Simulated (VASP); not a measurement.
# CoSi (zincblende type) (F-43m) in VASP: further runs, part 2 of 2

VASP 6.6.1. The steps go on from the part before.

## (3) Single point, PBE

File INCAR:

```
SYSTEM = CoSi
PREC = Accurate ; ENCUT = 520
EDIFF = 1E-6 ; ISMEAR = -1
SIGMA = 0.05 ; LREAL = .False.
LASPH = .True. ; NELM = 60
ALGO = Normal ; ISIF = 2
LWAVE = .False. ; LCHARG = .True.
GGA = PE ; LELF = .True.
LVHAR = .True. ; NBANDS = 14
```

File KPOINTS:

```
Automatic mesh
0
Gamma
  13 13 13
  0 0 0
```

File POSCAR:

```
CoSi
1.0
    0.0000000000      2.4571551124      2.4571551124
    2.4571551124      0.0000000000      2.4571551124
    2.4571551124      2.4571551124      0.0000000000
Co Si
1 1
Direct
    0.0000000000      0.0000000000      0.0000000000
    0.2500000000      0.2500000000      0.2500000000
```

Potentials or basis: VASP PAW PBE potentials, release 64 (Co, Si).

Started as:

```console
cat potpaw_PBE.64/Co/POTCAR potpaw_PBE.64/Si/POTCAR > POTCAR
mpirun -np 1 vasp_std > vasp.out
```

OUTCAR:

```text
SYSTEM = CoSi
   PREC = Accurate
   ENCUT = 520
   EDIFF = 1E-6
   ISMEAR = -1
   LREAL = .False.
   LASPH = .True.
   NELM = 60
   ISIF = 2
   GGA = PE

 ion  position               nearest neighbor table
   1  0.000  0.000  0.000-   2 2.13   2 2.13   2 2.13   2 2.13
   2  0.250  0.250  0.250-   1 2.13   1 2.13   1 2.13   1 2.13

  LATTYP: Found a face centered cubic cell.
 ALAT       =     4.9143102248

  Lattice vectors:

 A1 = (   0.0000000000,   2.4571551124,   2.4571551124)
 A2 = (   2.4571551124,   0.0000000000,   2.4571551124)
 A3 = (   2.4571551124,   2.4571551124,   0.0000000000)

Analysis of symmetry for initial positions (statically):
=====================================================================
 Subroutine PRICEL returns:
 Original cell was already a primitive cell.

 Routine SETGRP: Setting up the symmetry group for a
 face centered cubic supercell.

 Subroutine GETGRP returns: Found 24 space group operations
 (whereof 24 operations were pure point group operations)
 out of a pool of 48 trial point group operations.

The static configuration has the point symmetry T_d .

Analysis of symmetry for dynamics (positions and initial velocities):
=====================================================================
 Subroutine PRICEL returns:
 Original cell was already a primitive cell.

 Routine SETGRP: Setting up the symmetry group for a
 face centered cubic supercell.

 Subroutine GETGRP returns: Found 24 space group operations
 (whereof 24 operations were pure point group operations)
 out of a pool of 48 trial point group operations.

The dynamic configuration has the point symmetry T_d .

 Subroutine INISYM returns: Found 24 space group operations
 (whereof 24 operations are pure point group operations),
 and found     1 'primitive' translations

----------------------------------------------------------------------------------------

                                     Primitive cell

[... 119 lines left out ...]
   LEPSILON=     F    determine dielectric tensor
   LRPA    =     F    only Hartree local field effects (RPA)
 non-spin polarized calculation
  energy-cutoff  :      520.00
  volume of cell :       29.67
 maximum number of plane-waves:       821
 NGX is ok and might be reduce to    28
   NGX = 13   NGY = 13   NGZ = 13

 number of electron      12.9999995 magnetization

 Free energy of the ion-electron system (eV)
  ---------------------------------------------------
  ext. energy  EPLUGINS =         0.00000000
  ---------------------------------------------------
  free energy    TOTEN  =       -11.60254190 eV

  energy without entropy =      -11.59622747  energy(sigma->0) =      -11.59938468

 E-fermi :   7.1880     XC(G=0): -11.0302

 val. band max:        7.1201255898   @ k =  -0.3077   0.3077   0.0769
 cond. band min:       7.2530063399   @ k =   0.4615   0.3077   0.0000
 fundamental gap:      0.1328807501
 Fermi energy:         7.1880028961

 k-point     1 :       0.0000    0.0000    0.0000
  band No.  band energies     occupation
      1      -3.3016      2.00000
      2       4.5874      2.00000
      3       4.5874      2.00000
      4       4.5874      2.00000
      5       5.9765      2.00000
      6       5.9765      2.00000
      7      14.3943      0.00000
      8      14.3943      0.00000
      9      14.3943      0.00000
     10      15.2647      0.00000
     11      15.2647      0.00000
     12      15.2647      0.00000
     13      17.2726      0.00000
     14      21.5706      0.00000
[... 377 lines left out ...]
      1      -0.5875      2.00000
      2       3.1809      2.00000
      3       4.6874      2.00000
      4       4.9516      2.00000
      5       6.0160      2.00000
      6       6.2172      2.00000
      7       6.8350      1.99828
      8      10.5139      0.00000
      9      10.6574      0.00000
     10      14.7038      0.00000
     11      17.6214      0.00000
     12      17.7614      0.00000
     13      19.8379      0.00000
     14      21.9972      0.00000

 [... further k-points ...]

------------------------ aborting loop because EDIFF is reached ----------------------------------------

  FORCE on cell =-STRESS in cart. coord.  units (eV):
  Direction    XX          YY          ZZ          XY          YZ          ZX
  --------------------------------------------------------------------------------------
  -------------------------------------------------------------------------------------
  Total        2.5856367      2.5856367      2.5856367      0.0000000      0.0000000      0.0000000
  in kB      139.6208793    139.6208793    139.6208793      0.0000000      0.0000000      0.0000000
  external PRESSURE =     139.6208793 kB  Pullay stress =       0.0000000 kB

 VOLUME and BASIS-vectors are now :
 -----------------------------------------------------------------------------
  energy-cutoff  :      520.00
  volume of cell :       29.67
      direct lattice vectors                 reciprocal lattice vectors
     0.000000000  2.457155112  2.457155112    -0.203487357  0.203487357  0.203487357
     2.457155112  0.000000000  2.457155112     0.203487357 -0.203487357  0.203487357
     2.457155112  2.457155112  0.000000000     0.203487357  0.203487357 -0.203487357

 POSITION                                       TOTAL-FORCE (eV/Angst)
 -----------------------------------------------------------------------------------
      0.00000      0.00000      0.00000         0.000000      0.000000     -0.000000
      1.22858      1.22858      1.22858        -0.000000     -0.000000      0.000000
 -----------------------------------------------------------------------------------
    total drift:                                0.000001      0.000001      0.000001

  FREE ENERGIE OF THE ION-ELECTRON SYSTEM (eV)
  ---------------------------------------------------
  free  energy   TOTEN  =       -11.6025418963 eV

  energy  without entropy=      -11.5962274695  energy(sigma->0) =      -11.59938468
```

OSZICAR:

```text
N       E                     dE             d eps       ncg     rms          rms(c)
DAV:   1     0.476116667988E+02    0.47612E+02   -0.53573E+03  2352   0.902E+02
DAV:   2    -0.103264711855E+02   -0.57938E+02   -0.52706E+02  2520   0.179E+02
DAV:   3    -0.127333706531E+02   -0.24069E+01   -0.23755E+01  3060   0.416E+01
DAV:   4    -0.127738880986E+02   -0.40517E-01   -0.40501E-01  2810   0.506E+00
DAV:   5    -0.127749855299E+02   -0.10974E-02   -0.10974E-02  3058   0.854E-01    0.119E+01
DAV:   6    -0.162653136957E+02   -0.34903E+01   -0.46129E+01  2664   0.914E+01    0.172E+01
DAV:   7    -0.115994761716E+02    0.46658E+01   -0.20711E+01  2856   0.646E+01    0.241E+00
DAV:   8    -0.116127098047E+02   -0.13234E-01   -0.27300E-01  2752   0.367E+00    0.147E+00
DAV:   9    -0.116031591287E+02    0.95507E-02   -0.45641E-02  2960   0.278E+00    0.351E-01
DAV:  10    -0.116025326147E+02    0.62651E-03   -0.54188E-03  3138   0.892E-01    0.902E-02
DAV:  11    -0.116025414479E+02   -0.88332E-05   -0.27065E-04  3494   0.186E-01    0.540E-02
DAV:  12    -0.116025414421E+02    0.58802E-08   -0.34995E-05  3352   0.528E-02    0.253E-02
DAV:  13    -0.116025418963E+02   -0.45424E-06   -0.55299E-06  2102   0.268E-02
   1 F= -.11602542E+02 E0= -.11599385E+02  d E =-.631443E-02
```

stdout:

```text
POSCAR found type information on POSCAR CoSi
 POSCAR found :  2 types and       2 ions
 scaLAPACK will be used
 LDA part: xc-table for (Slater+PW92), standard interpolation
 POSCAR, INCAR and KPOINTS ok, starting setup
 FFT: planning ... GRIDC
 FFT: planning ... GRID_SOFT
 FFT: planning ... GRID
 WAVECAR not read
 entering main loop
```

It took 61 s on 1 thread of Intel Xeon 8259CL, shared host; peak memory 0.18 GiB.

What came out:

* Free energy: -11.6025 eV
* Pressure: 14.0 GPa
* Band gap on the k mesh: zero (an odd number of electrons rules out a gap without spin polarisation)

Caveat: the cell stands under pressure; the run has no spin polarisation. Spin polarisation is off, so any magnetic state and its effect on volume and gap are missing.
